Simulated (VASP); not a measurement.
# W12S in VASP: notebook

The runs below take W12S through single point, with PBE.

All numbers are computed with VASP 6.6.1; they aren't measurements. Logs are shortened: lines on timing, memory, paths and dates and some standing lists are left out, and cuts for length are marked.

## 1. The cell of the first run

The cell holds a slab with vacuum, 13 atoms: a = 5.709 Å, b = 5.709 Å, c = 19.445 Å, α = 90.00°, β = 90.00°, γ = 90.00°.

## 2. Single point, PBE

INCAR reads:

```
ALGO = Normal
DIPOL = 0.5 0.5 0.324
EDIFF = 1E-6
ENCUT = 520
GGA = PE
IDIPOL = 3
ISIF = 2
ISMEAR = 0
LASPH = T
LCHARG = T
LDIPOL = T
LELF = T
LREAL = F
LVACPOTAV = T
LVHAR = T
LWAVE = F
NBANDS = 99
NELM = 80
PREC = Accurate
SIGMA = 0.1
```

KPOINTS reads:

```
k-points
0
Gamma
  5 5 1
```

POSCAR reads:

```
W12S
1.0
    5.7094426444      0.0000000000      0.0000000000
    0.0000000000      5.7094426444      0.0000000000
    0.0000000000      0.0000000000     19.4446428403
W S
12 1
Direct
    0.2500000000      0.2500000000      0.2057121868
    0.2500000000      0.7500000000      0.2057121868
    0.7500000000      0.2500000000      0.2057121868
    0.7500000000      0.7500000000      0.2057121868
    0.0000000000      0.0000000000      0.3071173005
    0.0000000000      0.5000000000      0.3071173005
    0.5000000000      0.0000000000      0.3071173005
    0.5000000000      0.5000000000      0.3071173005
    0.2500000000      0.2500000000      0.4085774630
    0.2500000000      0.7500000000      0.4085774630
    0.7500000000      0.2500000000      0.4085774630
    0.7500000000      0.7500000000      0.4085774630
    0.2500000000      0.2500000000      0.5211751062
```

Potentials or basis: VASP PAW PBE potentials, release 64 (W_sv, S).

Command:

```bash
> cat potpaw_PBE.64/W_sv/POTCAR potpaw_PBE.64/S/POTCAR > POTCAR
> mpirun -np 1 vasp_std > vasp.out
```

OUTCAR:

```text
EDIFF = 1E-6
   ENCUT = 520
   GGA = PE
   ISIF = 2
   ISMEAR = 0
   LASPH = T
   LREAL = F
   NELM = 80
   PREC = Accurate

 ion  position               nearest neighbor table
   1  0.250  0.250  0.206-   5 2.82   6 2.82   7 2.82   8 2.82   2 2.85   3 2.85   2 2.85   3 2.85

   2  0.250  0.750  0.206-   5 2.82   6 2.82   7 2.82   8 2.82   1 2.85   4 2.85   1 2.85   4 2.85

   3  0.750  0.250  0.206-   5 2.82   6 2.82   7 2.82   8 2.82   1 2.85   4 2.85   4 2.85   1 2.85
[... 15 lines left out ...]
  11  0.750  0.250  0.409-   5 2.82   6 2.82   7 2.82   8 2.82   9 2.85  12 2.85  12 2.85   9 2.85

  12  0.750  0.750  0.409-   5 2.82   6 2.82   7 2.82   8 2.82  10 2.85  11 2.85  11 2.85  10 2.85

  13  0.250  0.250  0.521-   9 2.19

  LATTYP: Found a simple tetragonal cell.
 ALAT       =     5.7094426444
 C/A-ratio  =     3.4056989537

  Lattice vectors:

 A1 = (   5.7094426444,   0.0000000000,   0.0000000000)
 A2 = (   0.0000000000,   5.7094426444,   0.0000000000)
 A3 = (   0.0000000000,   0.0000000000,  19.4446428403)

Analysis of symmetry for initial positions (statically):
=====================================================================
 Subroutine PRICEL returns:
 Original cell was already a primitive cell.

 Routine SETGRP: Setting up the symmetry group for a
 simple tetragonal supercell.

 Subroutine GETGRP returns: Found  8 space group operations
 (whereof  2 operations were pure point group operations)
 out of a pool of 16 trial point group operations.

The static configuration has the point symmetry C_1h.
 The point group associated with its full space group is C_4v.

Analysis of symmetry for dynamics (positions and initial velocities):
=====================================================================
 Subroutine PRICEL returns:
 Original cell was already a primitive cell.

 Routine SETGRP: Setting up the symmetry group for a
 simple tetragonal supercell.

 Subroutine GETGRP returns: Found  8 space group operations
 (whereof  2 operations were pure point group operations)
 out of a pool of 16 trial point group operations.

The dynamic configuration has the point symmetry C_1h.
 The point group associated with its full space group is C_4v.

 Subroutine INISYM returns: Found  8 space group operations
 (whereof  2 operations are pure point group operations),
 and found     1 'primitive' translations

----------------------------------------------------------------------------------------

                                     Primitive cell

  volume of cell :     633.8513

  direct lattice vectors                    reciprocal lattice vectors
     5.709442644  0.000000000  0.000000000     0.175148445  0.000000000  0.000000000
     0.000000000  5.709442644  0.000000000     0.000000000  0.175148445  0.000000000
     0.000000000  0.000000000 19.444642840     0.000000000  0.000000000  0.051428047

  length of vectors
     5.709442644  5.709442644 19.444642840     0.175148445  0.175148445  0.051428047

  position of ions in fractional coordinates (direct lattice)
     0.250000000  0.250000000  0.205712187
     0.250000000  0.750000000  0.205712187
     0.750000000  0.250000000  0.205712187
     0.750000000  0.750000000  0.205712187
     0.000000000  0.000000000  0.307117301
     0.000000000  0.500000000  0.307117301
     0.500000000  0.000000000  0.307117301
     0.500000000  0.500000000  0.307117301
     0.250000000  0.250000000  0.408577463
     0.250000000  0.750000000  0.408577463
     0.750000000  0.250000000  0.408577463
     0.750000000  0.750000000  0.408577463
     0.250000000  0.250000000  0.521175106

  ion indices of the primitive-cell ions
   primitive index   ion index
                 1           1
                 2           2
                 3           3
                 4           4
                 5           5
                 6           6
                 7           7
                 8           8
                 9           9
                10          10
                11          11
                12          12
                13          13

----------------------------------------------------------------------------------------

 KPOINTS: k-points

Automatic generation of k-mesh.
 Grid dimensions read from file:
 generate k-points for:    5    5    1

 Generating k-lattice:

  Cartesian coordinates                     Fractional coordinates (reciprocal lattice)
     0.035029689  0.000000000  0.000000000     0.200000000  0.000000000  0.000000000
     0.000000000  0.035029689  0.000000000     0.000000000  0.200000000  0.000000000
     0.000000000  0.000000000  0.051428047     0.000000000  0.000000000  1.000000000

  Length of vectors
     0.035029689  0.035029689  0.051428047

  Shift w.r.t. Gamma in fractional coordinates (k-lattice)
     0.000000000  0.000000000  0.000000000

 Subroutine IBZKPT returns following result:
 ===========================================

 Found      6 irreducible k-points:

 Following reciprocal coordinates:
            Coordinates               Weight
  0.000000  0.000000  0.000000      1.000000
  0.200000  0.000000  0.000000      4.000000
  0.400000  0.000000  0.000000      4.000000
  0.200000  0.200000  0.000000      4.000000
  0.400000  0.200000  0.000000      8.000000
  0.400000  0.400000  0.000000      4.000000
   k-points           NKPTS =      6   k-points in BZ     NKDIM =      6   number of bands    NBANDS=     99
   number of dos      NEDOS =    301   number of ions     NIONS =     13
   total plane-waves  NPLWV = 264600
   dimension x,y,z NGX =    42 NGY =   42 NGZ =  150
   dimension x,y,z NGXF=    84 NGYF=   84 NGZF=  300
   ions per type =              12   1
   NGX,Y,Z   is equivalent  to a cutoff of  12.23, 12.23, 12.82 a.u.
   NGXF,Y,Z  is equivalent  to a cutoff of  24.46, 24.46, 25.65 a.u.
 SYSTEM =  unknown system
   PREC   = accura    normal or accurate (medium, high low for compatibility)
   ISTART =      0    job   : 0-new  1-cont  2-samecut
   ICHARG =      2    charge: 1-file 2-atom 10-const
   ISPIN  =      1    spin polarized calculation?
   LNONCOLLINEAR =      F non collinear calculations
   LSORBIT =      F    spin-orbit coupling
   LASPH  =      T    aspherical Exc in radial PAW
   ENCUT  =  520.0 eV  38.22 Ry    6.18 a.u.  10.62 10.62 36.15*2*pi/ulx,y,z
   NELM   =     80;   NELMIN=  2; NELMDL= -5     # of ELM steps
   EDIFF  = 0.1E-05   stopping-criterion for ELM
   LREAL  =      F    real-space projection
   EDIFFG = 0.1E-04   stopping-criterion for IOM
   NSW    =      0    number of steps for IOM
   IBRION =     -1    ionic relax: 0-MD 1-quasi-New 2-CG
   NFREE  =      0    steps in history (QN), initial steepest desc. (CG)
   ISIF   =      2    stress and relaxation
   ISYM   =      2    0-nonsym 1-usesym 2-fastsym
   POTIM  = 0.5000    time-step for ionic-motion
   TEBEG  =    0.0;   TEEND  =   0.0 temperature during run
   PSTRESS=    0.0 pullay stress
   NELECT =     174.0000    total number of electrons
   NUPDOWN=      -1.0000    fix difference up-down
   EMIN   =  10.00;   EMAX   =-10.00  energy-range for DOS
   EFERMI =   0.00;   METHOD = LEGACY
   ISMEAR =     0;   SIGMA  =   0.10  broadening in eV -4-tet -1-fermi 0-gaus
   EFERMI_NEDOS =   21; number of points for ismear=-14 and -15
   IALGO  =     38    algorithm
   IMIX   =      4    mixing-type and parameters
     AMIX     =   0.40;   BMIX     =  1.00
     AMIX_MAG =   1.60;   BMIX_MAG =  1.00
  volume/ion in A,a.u.               =      48.76       329.03
  Fermi-wavevector in a.u.,A,eV,Ry     =   1.063969  2.010609 15.402190  1.132029
  Thomas-Fermi vector in A             =   2.199471
   LORBIT       =      0    0 simple, 1 ext, 2 COOP (PROOUT), +10 PAW based schemes
   GGA     = PE    functional components
   LHFCALC =     F    Hartree Fock is set to
   AEXX    =    0.0000 exact exchange contribution
   IVDW    =     0    specifies the selected vdW correction
   LEPSILON=     F    determine dielectric tensor
   LRPA    =     F    only Hartree local field effects (RPA)
 non-spin polarized calculation
 Gauss-broadening in eV      SIGMA  =   0.10
  energy-cutoff  :      520.00
  volume of cell :      633.85
 maximum number of plane-waves:     17090
   NGX = 21   NGY = 21   NGZ = 73

 dipolmoment           0.000000      0.000000     -0.000866 electrons x Angstroem

 number of electron     174.0000020 magnetization

 dipolmoment           0.000000      0.000000      0.063035 electrons x Angstroem

 Free energy of the ion-electron system (eV)
  ---------------------------------------------------
  ext. energy  EPLUGINS =         0.00000000
  ---------------------------------------------------
  free energy    TOTEN  =      -141.97853234 eV

  energy without entropy =     -141.85794804  energy(sigma->0) =     -141.91824019

 E-fermi :   0.4515     XC(G=0):  -5.6028

 val. band max:        0.4428380691   @ k =   0.4000   0.2000   0.0000
 cond. band min:       0.4552575382   @ k =   0.4000   0.0000   0.0000
 fundamental gap:      0.0124194692
 Fermi energy:         0.4514949662

 k-point     1 :       0.0000    0.0000    0.0000
  band No.  band energies     occupation
      1     -73.4295      2.00000
      2     -73.4050      2.00000
      3     -73.3786      2.00000
      4     -73.3674      2.00000
      5     -73.3373      2.00000
      6     -73.3273      2.00000
[... 601 lines left out ...]
     98       1.4542      0.00000
     99       1.5116      0.00000

------------------------ aborting loop because EDIFF is reached ----------------------------------------

  FORCE on cell =-STRESS in cart. coord.  units (eV):
  Direction    XX          YY          ZZ          XY          YZ          ZX
  --------------------------------------------------------------------------------------
  -------------------------------------------------------------------------------------
  Total      -23.4513020    -23.4513020      0.1134094      0.0000000      0.0000000      0.0000000
  in kB      -59.2775358    -59.2775358      0.2866634      0.0000000      0.0000000      0.0000000
  external PRESSURE =     -39.4228028 kB  Pullay stress =       0.0000000 kB

 VOLUME and BASIS-vectors are now :
 -----------------------------------------------------------------------------
  energy-cutoff  :      520.00
  volume of cell :      633.85
      direct lattice vectors                 reciprocal lattice vectors
     5.709442644  0.000000000  0.000000000     0.175148445  0.000000000  0.000000000
     0.000000000  5.709442644  0.000000000     0.000000000  0.175148445  0.000000000
     0.000000000  0.000000000 19.444642840     0.000000000  0.000000000  0.051428047

 POSITION                                       TOTAL-FORCE (eV/Angst)
 -----------------------------------------------------------------------------------
      1.42736      1.42736      4.00000         0.000000      0.000000      0.242926
      1.42736      4.28208      4.00000         0.000000      0.000000     -0.201117
      4.28208      1.42736      4.00000         0.000000      0.000000     -0.201117
      4.28208      4.28208      4.00000         0.000000      0.000000      0.109793
      0.00000      0.00000      5.97179        -0.312052     -0.312052     -0.011029
      0.00000      2.85472      5.97179        -0.312052      0.312052     -0.011029
      2.85472      0.00000      5.97179         0.312052     -0.312052     -0.011029
      2.85472      2.85472      5.97179         0.312052      0.312052     -0.011029
      1.42736      1.42736      7.94464        -0.000000      0.000000      1.264767
      1.42736      4.28208      7.94464        -0.000000      0.000000     -0.313301
      4.28208      1.42736      7.94464         0.000000      0.000000     -0.313301
      4.28208      4.28208      7.94464         0.000000      0.000000     -0.535734
      1.42736      1.42736     10.13406         0.000000      0.000000     -0.008799
 -----------------------------------------------------------------------------------
    total drift:                                0.000000      0.000000      0.000464

  FREE ENERGIE OF THE ION-ELECTRON SYSTEM (eV)
  ---------------------------------------------------
  free  energy   TOTEN  =      -141.9785323363 eV

  energy  without entropy=     -141.8579480356  energy(sigma->0) =     -141.91824019

 vacuum level on the upper side and lower side of the slab         5.424         5.074
```

Wall time 13 min (1 thread of Intel Xeon Platinum 8488C (Sapphire Rapids), shared host); peak memory 0.72 GiB.

What came out:

```yaml
Free_energy: -141.9785 eV
Largest_force: 1.265 eV/Å
Band_gap_on_the_k_mesh: zero (bands 87 and 88 overlap by 0.23 eV)
```

Forces on the atoms (eV/Å):
```
W    0.000  0.000  0.243
W    0.000  0.000 -0.201
W    0.000  0.000 -0.201
W    0.000  0.000  0.110
W   -0.312 -0.312 -0.011
W   -0.312  0.312 -0.011
W    0.312 -0.312 -0.011
W    0.312  0.312 -0.011
W    0.000  0.000  1.265
W    0.000  0.000 -0.313
W    0.000  0.000 -0.313
W    0.000  0.000 -0.536
S    0.000  0.000 -0.009
```

Levels at points of the mesh, in eV from the Fermi level:
```csv
k point,band 84,band 85,band 86,band 87,band 88,band 89,band 90,band 91
"(0.00, 0.00, 0.00)",-0.29,-0.11,-0.11,0.15,0.16,0.16,1.01,1.02
```

Caveat: spin-orbit coupling is left out, which moves the levels of the heavy elements.

## 3. Single point, PBE

INCAR reads:

```
  PREC = Accurate
  ENCUT = 520
  EDIFF = 1E-6
  ISMEAR = 0
  SIGMA = 0.1
  LREAL = F
  LASPH = T
  NELM = 80
  ALGO = Normal
  ISIF = 2
  LWAVE = F
  LCHARG = F
  LDIPOL = T
  IDIPOL = 3
  DIPOL = 0.5 0.5 0.321
  GGA = PE
  NBANDS = 99
```

KPOINTS reads:

```
regular mesh
0
Gamma
  5 5 1
```

Edit POSCAR of step 2 so:

```diff
@@ -20,2 +20,2 @@
     0.7500000000      0.7500000000      0.4085774630
-    0.2500000000      0.2500000000      0.5211751062
+    0.5000000000      0.5000000000      0.4862218027
```

Potentials or basis: VASP PAW PBE potentials, release 64 (W_sv, S).

Command:

```bash
> cat potpaw_PBE.64/W_sv/POTCAR potpaw_PBE.64/S/POTCAR > POTCAR
> mpirun -np 1 vasp_std > vasp.out
```

Run time: 13 min. Hardware: 1 thread of Intel Xeon Platinum 8488C (Sapphire Rapids), shared host; peak memory 0.7 GiB.

It converged, with:

```
Free energy            : -144.0043 eV
Largest force          : 0.816 eV/Å
Band gap on the k mesh : zero (bands 87 and 88 overlap by 0.10 eV)
```

Forces on the atoms (eV/Å):
```
W    0.017  0.017 -0.073
W    0.017 -0.017 -0.073
W   -0.017  0.017 -0.073
W   -0.017 -0.017 -0.073
W    0.000  0.000 -0.816
W    0.000  0.000  0.310
W    0.000  0.000  0.310
W    0.000  0.000 -0.468
W   -0.155 -0.155  0.234
W   -0.155  0.155  0.234
W    0.155 -0.155  0.234
W    0.155  0.155  0.234
S    0.000  0.000  0.016
```

Levels at points of the mesh, in eV from the Fermi level:
```tsv
k point	band 85	band 86	band 87	band 88	band 89	band 90	band 91	band 92
(0.00, 0.00, 0.00)	-0.29	-0.16	-0.06	-0.06	0.36	0.82	0.96	0.96
```

Caveat: spin-orbit coupling is left out, which moves the levels of the heavy elements.

The gap in the log of VASP goes by the Fermi energy; the results here count the filled bands.